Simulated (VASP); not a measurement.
# Bi (Im-3m) in VASP: settings compared

Aim: see how the results for Bi move with the level of theory and the settings. Levels: PBEsol, LDA, PBE. Tasks: elastic constants.

Program: VASP 6.6.1. These are calculated values, not measurements. Logs are shortened: lines on timing, memory, paths and dates and some standing lists are left out, and cuts for length are marked.

**1. The cell of the first run**

The structure is cubic, space group Im-3m (No. 229). The conventional cell has a = 3.963 Å, b = 3.963 Å, c = 3.963 Å, α = 90.00°, β = 90.00°, γ = 90.00°. Within 4.5 Å of Bi (site symmetry m-3m) lie 14 Bi at 3.43 to 3.96 Å.

**2. Elastic constants, PBEsol**

Input file INCAR:

```
SYSTEM = Bi
ALGO = Fast
EDIFF = 1E-8
ENCUT = 600
GGA = PS
IBRION = 6
ISIF = 3
ISMEAR = -1
LASPH = .TRUE.
LCHARG = .FALSE.
LREAL = .FALSE.
LWAVE = .FALSE.
NBANDS = 14
NELM = 100
NFREE = 2
NSW = 1
POTIM = 0.015
PREC = Accurate
SIGMA = 0.05
```

Input file KPOINTS:

```
k-points
0
G
  7 7 7
  0 0 0
```

Input file POSCAR:

```
Bi
1.0
   -1.9814305318      1.9814305318      1.9814305318
    1.9814305318     -1.9814305318      1.9814305318
    1.9814305318      1.9814305318     -1.9814305318
Bi
1
Direct
    0.0000000000      0.0000000000      0.0000000000
```

Potentials or basis: VASP PAW PBE potentials, release 64 (Bi_d).

Launch:

```bash
> cat potpaw_PBE.64/Bi_d/POTCAR > POTCAR
> mpirun -np 1 vasp_std > vasp.out
```

OUTCAR:

```text
SYSTEM = Bi
   EDIFF = 1E-8
   ENCUT = 600
   GGA = PS
   IBRION = 6
   ISIF = 3
   ISMEAR = -1
   LASPH = .TRUE.
   LREAL = .FALSE.
   NELM = 100
   NFREE = 2
   NSW = 1
   POTIM = 0.015
   PREC = Accurate

 ion  position               nearest neighbor table
   1  0.000  0.000  0.000-

  LATTYP: Found a body centered cubic cell.
 ALAT       =     3.9628610636

  Lattice vectors:

 A1 = (  -1.9814305318,   1.9814305318,   1.9814305318)
 A2 = (   1.9814305318,  -1.9814305318,   1.9814305318)
 A3 = (   1.9814305318,   1.9814305318,  -1.9814305318)

Analysis of symmetry for initial positions (statically):
=====================================================================
 Subroutine PRICEL returns:
 Original cell was already a primitive cell.

 Routine SETGRP: Setting up the symmetry group for a
 body centered cubic supercell.

 Subroutine GETGRP returns: Found 48 space group operations
 (whereof 48 operations were pure point group operations)
 out of a pool of 48 trial point group operations.

The static configuration has the point symmetry O_h .

Analysis of symmetry for dynamics (positions and initial velocities):
=====================================================================
 Subroutine PRICEL returns:
 Original cell was already a primitive cell.

 Routine SETGRP: Setting up the symmetry group for a
 body centered cubic supercell.

 Subroutine GETGRP returns: Found 48 space group operations
 (whereof 48 operations were pure point group operations)
 out of a pool of 48 trial point group operations.

The dynamic configuration has the point symmetry O_h .

 Subroutine INISYM returns: Found 48 space group operations
 (whereof 48 operations are pure point group operations),
 and found     1 'primitive' translations

----------------------------------------------------------------------------------------

                                     Primitive cell

  volume of cell :      31.1169

  direct lattice vectors                    reciprocal lattice vectors
    -1.981430532  1.981430532  1.981430532     0.000000000  0.252342937  0.252342937
     1.981430532 -1.981430532  1.981430532     0.252342937  0.000000000  0.252342937
     1.981430532  1.981430532 -1.981430532     0.252342937  0.252342937  0.000000000

  length of vectors
     3.431938353  3.431938353  3.431938353     0.356866804  0.356866804  0.356866804

  position of ions in fractional coordinates (direct lattice)
     0.000000000  0.000000000  0.000000000

  ion indices of the primitive-cell ions
   primitive index   ion index
                 1           1

----------------------------------------------------------------------------------------

 KPOINTS: k-points

Automatic generation of k-mesh.
 Grid dimensions read from file:
 generate k-points for:    7    7    7

 Generating k-lattice:

  Cartesian coordinates                     Fractional coordinates (reciprocal lattice)
     0.000000000  0.036048991  0.036048991     0.142857143  0.000000000  0.000000000
     0.036048991  0.000000000  0.036048991     0.000000000  0.142857143  0.000000000
     0.036048991  0.036048991  0.000000000     0.000000000  0.000000000  0.142857143

  Length of vectors
     0.050980972  0.050980972  0.050980972

  Shift w.r.t. Gamma in fractional coordinates (k-lattice)
     0.000000000  0.000000000  0.000000000

 Subroutine IBZKPT returns following result:
[... 63 lines left out ...]
     AMIX     =   0.40;   BMIX     =  1.00
     AMIX_MAG =   1.60;   BMIX_MAG =  1.00
  volume/ion in A,a.u.               =      31.12       209.99
  Fermi-wavevector in a.u.,A,eV,Ry     =   1.283630  2.425708 22.418388  1.647705
  Thomas-Fermi vector in A             =   2.415871
   LORBIT       =      0    0 simple, 1 ext, 2 COOP (PROOUT), +10 PAW based schemes
   GGA     = PS    functional components
   LHFCALC =     F    Hartree Fock is set to
   AEXX    =    0.0000 exact exchange contribution
   IVDW    =     0    specifies the selected vdW correction
   LEPSILON=     F    determine dielectric tensor
   LRPA    =     F    only Hartree local field effects (RPA)
 finite differences with symmetry
 non-spin polarized calculation
 RMM-DIIS sequential band-by-band and
  energy-cutoff  :      600.00
  volume of cell :       31.12
 maximum number of plane-waves:      1055
   NGX = 13   NGY = 13   NGZ = 13

--------------------------------------- Ionic step        1  -------------------------------------------

 number of electron      14.9999994 magnetization

 Free energy of the ion-electron system (eV)
  ---------------------------------------------------
  ext. energy  EPLUGINS =         0.00000000
  ---------------------------------------------------
  free energy    TOTEN  =        -4.17759370 eV

  energy without entropy =       -4.16901530  energy(sigma->0) =       -4.17330450

------------------------ aborting loop because EDIFF is reached ----------------------------------------

  FORCE on cell =-STRESS in cart. coord.  units (eV):
  Direction    XX          YY          ZZ          XY          YZ          ZX
  --------------------------------------------------------------------------------------
  -------------------------------------------------------------------------------------
  Total       -0.1958959     -0.1958959     -0.1958959      0.0000000      0.0000000      0.0000000
  in kB      -10.0864748    -10.0864748    -10.0864748      0.0000000      0.0000000      0.0000000
  external PRESSURE =     -10.0864748 kB  Pullay stress =       0.0000000 kB
[... 86 lines left out ...]
  FREE ENERGIE OF THE ION-ELECTRON SYSTEM (eV)
  ---------------------------------------------------
  free  energy   TOTEN  =        -4.1791839683 eV

  energy  without entropy=       -4.1711634931  energy(sigma->0) =       -4.17517373

[... ionic steps 4 to 12 ...]

--------------------------------------- Ionic step       13  -------------------------------------------

 number of electron      14.9999995 magnetization

------------------------ aborting loop because EDIFF is reached ----------------------------------------
[... 65 lines left out ...]
--------------------------------------- Ionic step       15  -------------------------------------------

 number of electron      14.9999997 magnetization

 Free energy of the ion-electron system (eV)
  ---------------------------------------------------
  ext. energy  EPLUGINS =         0.00000000
  ---------------------------------------------------
  free energy    TOTEN  =        -4.17759807 eV

  energy without entropy =       -4.16901967  energy(sigma->0) =       -4.17330887

 E-fermi :   7.6913     XC(G=0): -10.4368

 val. band max:        7.6615305265   @ k =  -0.4286   0.4286   0.2857
 cond. band min:       7.9188201350   @ k =  -0.2857   0.2857   0.2857
 fundamental gap:      0.2572896085
 Fermi energy:         7.6912860997

 k-point     1 :       0.0000    0.0000    0.0000
  band No.  band energies     occupation
      1     -15.1815      2.00000
      2     -15.1815      2.00000
      3     -15.1815      2.00000
      4     -15.0510      2.00000
      5     -15.0510      2.00000
      6      -5.7793      2.00000
      7      12.8706      0.00000
      8      12.8706      0.00000
      9      12.8706      0.00000
     10      16.8508      0.00000
     11      18.2231      0.00000
     12      18.2231      0.00000
     13      18.2231      0.00000
     14      19.4445      0.00000
[... 349 lines left out ...]
  FREE ENERGIE OF THE ION-ELECTRON SYSTEM (eV)
  ---------------------------------------------------
  free  energy   TOTEN  =        -4.1775980743 eV

  energy  without entropy=       -4.1690196688  energy(sigma->0) =       -4.17330887

 INTERNAL STRAIN TENSORS FROM STRAINED CELLS
 ============================================

 INTERNAL STRAIN TENSOR FOR ION    1 for displacements in x,y,z  (eV/Angst):
          X           Y           Z          XY          YZ          ZX
  --------------------------------------------------------------------------------
  x    -0.00000     0.00000     0.00000    -0.00000     0.00000     0.00000
  y     0.00000     0.00000    -0.00000    -0.00000     0.00000    -0.00000
  z     0.00000     0.00000     0.00000     0.00000     0.00000    -0.00000

 INTERNAL STRAIN TENSORS FROM DISPLACED ATOMS
 ============================================

 INTERNAL STRAIN TENSOR FOR ION    1 for displacements in x,y,z  (eV/Angst):
          X           Y           Z          XY          YZ          ZX
  --------------------------------------------------------------------------------
  x     0.00000     0.00000     0.00000     0.00000     0.00000     0.00000
  y     0.00000     0.00000     0.00000     0.00000     0.00000     0.00000
  z     0.00000     0.00000     0.00000     0.00000     0.00000     0.00000

 Eigenvectors and eigenvalues of the dynamical matrix
 ----------------------------------------------------

   1 f  =    0.000000 THz     0.000000 2PiTHz    0.000000 cm-1     0.000000 meV
             X         Y         Z           dx          dy          dz
      0.000000  0.000000  0.000000     1.000000    0.000000    0.000000

   2 f  =    0.000000 THz     0.000000 2PiTHz    0.000000 cm-1     0.000000 meV
             X         Y         Z           dx          dy          dz
      0.000000  0.000000  0.000000     0.000000    1.000000    0.000000

   3 f  =    0.000000 THz     0.000000 2PiTHz    0.000000 cm-1     0.000000 meV
             X         Y         Z           dx          dy          dz
      0.000000  0.000000  0.000000     0.000000    0.000000    1.000000

--------------------------------------------------------------------------------------------------------

 ELASTIC MODULI CONTR FROM IONIC RELAXATION (kBar)
 Direction    XX          YY          ZZ          XY          YZ          ZX
 --------------------------------------------------------------------------------
 XX           0.0000      0.0000      0.0000      0.0000      0.0000      0.0000
 YY           0.0000      0.0000      0.0000      0.0000      0.0000      0.0000
 ZZ           0.0000      0.0000      0.0000      0.0000      0.0000      0.0000
 XY           0.0000      0.0000      0.0000      0.0000      0.0000      0.0000
 YZ           0.0000      0.0000      0.0000      0.0000      0.0000      0.0000
 ZX           0.0000      0.0000      0.0000      0.0000      0.0000      0.0000
 --------------------------------------------------------------------------------

 TOTAL ELASTIC MODULI (kBar)
 Direction    XX          YY          ZZ          XY          YZ          ZX
 --------------------------------------------------------------------------------
 XX         600.2179    542.0667    542.0667     -0.0000     -0.0000      0.0000
 YY         542.0667    600.2179    542.0667      0.0000      0.0000     -0.0000
 ZZ         542.0667    542.0667    600.2179     -0.0000      0.0000     -0.0000
 XY          -0.0000      0.0000     -0.0000    -39.0877      0.0000      0.0000
 YZ          -0.0000      0.0000      0.0000      0.0000    -39.0877      0.0000
 ZX           0.0000     -0.0000     -0.0000      0.0000      0.0000    -39.0877
 --------------------------------------------------------------------------------
```

Run time: 9.5 min. Hardware: 1 thread of Intel Xeon Platinum 8375C at 2.90GHz (Ice Lake), shared host; peak memory 0.23 GiB.

What came out:

* Elastic constants C11, C12, C44: 59, 53, -4 GPa
* Voigt bulk modulus: 55 GPa

Elastic tensor in Voigt notation (GPa, in the Cartesian axes of the cell as first typed):
```
59 53 53  0  0  0
53 59 53  0  0  0
53 53 59  0  0  0
 0  0  0 -4  0  0
 0  0  0  0 -4  0
 0  0  0  0  0 -4
```

Clamped-ion elastic tensor (GPa):
```
59 53 53  0  0  0
53 59 53  0  0  0
53 53 59  0  0  0
 0  0  0 -4  0  0
 0  0  0  0 -4  0
 0  0  0  0  0 -4
```

On the elastic constants: the cell is under a tension of 1.0 GPa (a pressure of −1.0 GPa), the mean of the first three numbers on the first "in kB" line of OUTCAR. With IBRION = 6, VASP's tables follow a convention in which the nine constants of the upper-left block (C11, C12, …, C33) lack the cell's pressure, while stability, moduli and sound speeds follow from the slopes of stress against strain, which include it. So 1.0 GPa was taken from those nine, and the others, such as C44, are unchanged. That makes C11 59 GPa in place of 60, and the Voigt bulk modulus 55 GPa in place of 56. The table in the OUTCAR excerpt is as VASP printed it.

Caveat: the cell is under stress, which shifts elastic constants; the elastic tensor has a negative eigenvalue, so either the cell is unstable as it stands or the mesh is too thin; the PAW data sets were made with another functional, which shifts forces and pressure a little; spin-orbit coupling is left out, which moves the levels of the heavy elements.

**3. Elastic constants, LDA**

Input file INCAR:

```
PREC = Accurate
ENCUT = 600
EDIFF = 1E-8
ISMEAR = -1
SIGMA = 0.05
LREAL = F
LASPH = T
NELM = 100
ALGO = Fast
ISIF = 3
LWAVE = F
LCHARG = T
NBANDS = 14
IBRION = 6
NFREE = 2
POTIM = 0.015
NSW = 1
```

Input file KPOINTS:

```
Automatic mesh
0
Gamma
  7 7 7
```

POSCAR is that of step 2.

Potentials or basis: VASP PAW LDA potentials, release 64 (Bi_d).

Launch:

```bash
> cat potpaw_LDA.64/Bi_d/POTCAR > POTCAR
> mpirun -np 1 vasp_std > vasp.out
```

It took 4.8 min on 1 thread of Intel Xeon 6975P-C, shared host; peak memory 0.21 GiB.

It converged, with:

| Property | Result |
| --- | --- |
| Elastic constants C11, C12, C44 | 56, 51, -5 GPa |
| Voigt bulk modulus | 53 GPa |

Elastic tensor in Voigt notation (GPa, in the Cartesian axes of the cell as first typed):
```
56 51 51  0  0  0
51 56 51  0  0  0
51 51 56  0  0  0
 0  0  0 -5  0  0
 0  0  0  0 -5  0
 0  0  0  0  0 -5
```

Clamped-ion elastic tensor (GPa):
```
56 51 51  0  0  0
51 56 51  0  0  0
51 51 56  0  0  0
 0  0  0 -5  0  0
 0  0  0  0 -5  0
 0  0  0  0  0 -5
```

On the elastic constants: here the cell is under a tension of 2.2 GPa (a pressure of −2.2 GPa), so 2.2 GPa was taken from the nine constants of the upper-left block (C11, C12, …, C33). That makes C11 56 GPa in place of 58, and the Voigt bulk modulus 53 GPa in place of 55.

Caveat: the cell is under stress, which shifts elastic constants; the elastic tensor has a negative eigenvalue, so either the cell is unstable as it stands or the mesh is too thin; spin-orbit coupling is left out, which moves the levels of the heavy elements.

**4. Elastic constants, PBE**

Input file INCAR:

```
SYSTEM = Bi
  PREC = Accurate
  ENCUT = 600
  EDIFF = 1E-8
  ISMEAR = -1
  SIGMA = 0.05
  LREAL = .FALSE.
  LASPH = .TRUE.
  NELM = 60
  ALGO = Fast
  ISIF = 3
  LWAVE = .FALSE.
  LCHARG = .TRUE.
  GGA = PE
  NBANDS = 14
  IBRION = 6
  NFREE = 2
  POTIM = 0.015
  NSW = 1
```

Input file KPOINTS:

```
Automatic mesh
0
G
  7 7 7
  0 0 0
```

POSCAR is that of step 3.

Potentials or basis: VASP PAW PBE potentials, release 64 (Bi_d).

Launch:

```bash
> cat potpaw_PBE.64/Bi_d/POTCAR > POTCAR
> mpirun -np 1 vasp_std > vasp.out
```

Run time: 10 min. Hardware: 1 thread of Intel Xeon Platinum 8488C (Sapphire Rapids), shared host; peak memory 0.23 GiB.

Results (log left out):

| Property | Result |
| --- | --- |
| Elastic constants C11, C12, C44 | 64, 59, -2 GPa |
| Voigt bulk modulus | 60 GPa |

Elastic tensor in Voigt notation (GPa, in the Cartesian axes of the cell as first typed):
```
64 59 59  0  0  0
59 64 59  0  0  0
59 59 64  0  0  0
 0  0  0 -2  0  0
 0  0  0  0 -2  0
 0  0  0  0  0 -2
```

Clamped-ion elastic tensor (GPa):
```
64 59 59  0  0  0
59 64 59  0  0  0
59 59 64  0  0  0
 0  0  0 -2  0  0
 0  0  0  0 -2  0
 0  0  0  0  0 -2
```

On the elastic constants: here the cell is under a pressure of 1.8 GPa, so 1.8 GPa was added to the nine constants of the upper-left block (C11, C12, …, C33). That makes C11 64 GPa in place of 62, and the Voigt bulk modulus 60 GPa in place of 59.

Caveat: the cell is under stress, which shifts elastic constants; the elastic tensor has a negative eigenvalue, so either the cell is unstable as it stands or the mesh is too thin; spin-orbit coupling is left out, which moves the levels of the heavy elements.

**5. Elastic constants, LDA**

Input file INCAR:

```
ALGO     = Normal         # electronic algorithm
EDIFF    = 1E-8           # SCF threshold, eV
ENCUT    = 600            # plane-wave cutoff, eV
GGA      = CA             # functional
IBRION   = 6              # ionic algorithm
ISIF     = 3              # what is computed and relaxed
ISMEAR   = -1             # smearing method
LASPH    = T              # aspherical terms in the spheres
LCHARG   = F              # write CHGCAR
LREAL    = F              # projectors in reciprocal space
LWAVE    = F              # write WAVECAR
NELM     = 100            # most SCF steps
NFREE    = 2            
NSW      = 1              # ionic steps
POTIM    = 0.015          # step
PREC     = Accurate       # precision mode
SIGMA    = 0.05           # smearing width, eV
```

Input file KPOINTS:

```
k-points
0
Gamma
  7 7 7
```

POSCAR is that of step 4.

Potentials or basis: VASP PAW LDA potentials, release 64 (Bi_d).

Launch:

```bash
> cat potpaw_LDA.64/Bi_d/POTCAR > POTCAR
> mpirun -np 1 vasp_std > vasp.out
```

Wall time 5.1 min (1 thread of Intel Xeon 8259CL, shared host); peak memory 0.21 GiB.

The run converged. Its results:

| Item | Value |
| --- | --- |
| Elastic constants C11, C12, C44 | 56, 52, -6 GPa |
| Voigt bulk modulus | 53 GPa |

Elastic tensor in Voigt notation (GPa, in the Cartesian axes of the cell as first typed):
```
56 52 52  0  0  0
52 56 52  0  0  0
52 52 56  0  0  0
 0  0  0 -6  0  0
 0  0  0  0 -6  0
 0  0  0  0  0 -6
```

Clamped-ion elastic tensor (GPa):
```
56 52 52  0  0  0
52 56 52  0  0  0
52 52 56  0  0  0
 0  0  0 -6  0  0
 0  0  0  0 -6  0
 0  0  0  0  0 -6
```

On the elastic constants: here the cell is under a tension of 2.2 GPa (a pressure of −2.2 GPa), so 2.2 GPa was taken from the nine constants of the upper-left block (C11, C12, …, C33). That makes C11 56 GPa in place of 58, and the Voigt bulk modulus 53 GPa in place of 55.

Caveat: the cell is under stress, which shifts elastic constants; the elastic tensor has a negative eigenvalue, so either the cell is unstable as it stands or the mesh is too thin; spin-orbit coupling is left out, which moves the levels of the heavy elements.
